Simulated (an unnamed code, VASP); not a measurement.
One calculation of WS2, two programs

The input INCAR:

```
PREC = Accurate ; ENCUT = 520
EDIFF = 1E-6 ; ISMEAR = 0
SIGMA = 0.01 ; LREAL = F
LASPH = T ; NELM = 60
ALGO = Normal ; ISIF = 2
LWAVE = F ; LCHARG = T
GGA = PS ; LELF = T
LVHAR = T ; NBANDS = 49
```

Contents of KPOINTS:

```
Automatic mesh
0
Gamma
  12 12 1
```

POSCAR

```
WS2
1.0
    3.1829541699      0.0000000000      0.0000000000
   -1.5914770850      2.7565191702      0.0000000000
    0.0000000000      0.0000000000     28.5322178600
W S
3 6
Direct
    0.6666666667      0.3333333333      0.6592864300
    0.3333333333      0.6666666667      0.8855337800
    0.3333333333      0.6666666667      0.4343616800
    0.6666666667      0.3333333333      0.9401857300
    0.6666666667      0.3333333333      0.4890304200
    0.3333333333      0.6666666667      0.7139522100
    0.6666666667      0.3333333333      0.8308482800
    0.6666666667      0.3333333333      0.3797102500
    0.3333333333      0.6666666667      0.6046252100
```

Input for the unnamed code:

```yaml
crystal:
  lattice:
    - [3.1829541699, 0.0, 0.0]
    - [-1.591477085, 2.7565191702, 0.0]
    - [0.0, 0.0, 28.53221786]
  atoms:
    - { symbol: W, position: [0.6666666667, 0.3333333333, 0.65928643] }
    - { symbol: W, position: [0.3333333333, 0.6666666667, 0.88553378] }
    - { symbol: W, position: [0.3333333333, 0.6666666667, 0.43436168] }
    - { symbol: S, position: [0.6666666667, 0.3333333333, 0.94018573] }
    - { symbol: S, position: [0.6666666667, 0.3333333333, 0.48903042] }
    - { symbol: S, position: [0.3333333333, 0.6666666667, 0.71395221] }
    - { symbol: S, position: [0.6666666667, 0.3333333333, 0.83084828] }
    - { symbol: S, position: [0.6666666667, 0.3333333333, 0.37971025] }
    - { symbol: S, position: [0.3333333333, 0.6666666667, 0.60462521] }
basis:
  ecutwfc: 420
kpoints:
  mp_grid: { grid: [12, 12, 1] }
hamiltonian:
  xc: pbesol
scf:
  occupations: { method: fixed }
output:
  forces: true
  stress: true
  eigenvalues: true
```

Alike in both runs: task single point; functional PBEsol; k mesh 12 × 12 × 1; no spin polarisation.

|  | VASP | unnamed code |
| --- | --- | --- |
| version | VASP 6.6.1 | unnamed code |
| potentials or method | VASP PAW PBE potentials, release 64 (W_sv, S) | scalar-relativistic, plane waves, PAW |
| plane-wave cutoff (eV) | 520 | 420 |
| occupations | gaussian, width 0.01 eV | fixed |
| valence electrons in the cell | 78 | 78 |

The unnamed code gave:

| Property | Result |
| --- | --- |
| gap on the k mesh at the Fermi level (eV) | 1.32 |
| least direct gap on the mesh (eV) | 1.74 |
| rms of the force components (eV/Å) | 0.051 |

Which values does VASP return?

gap on the k mesh at the Fermi level (eV): 1.34; least direct gap on the mesh (eV): 1.75; rms of the force components (eV/Å): 0.042.

VASP's potentials were made for PBE, not for PBEsol. Atom by atom the forces differ by 0.010 eV/Å (rms over components).

Spin-orbit coupling is off throughout.

Run times:

- unnamed code: 9.9 s of wall time on 2 threads of an Intel Xeon at 2.7 GHz, started by `dft run input.yaml --threads 2 --pin off --max-ram 5120MiB --backend cpu --events-out ev --progress --plain --runs-dir out`.

Each run was timed once on a shared host, so it is rough. A run may also have computed things that aren't shown. The unnamed code was a development build.
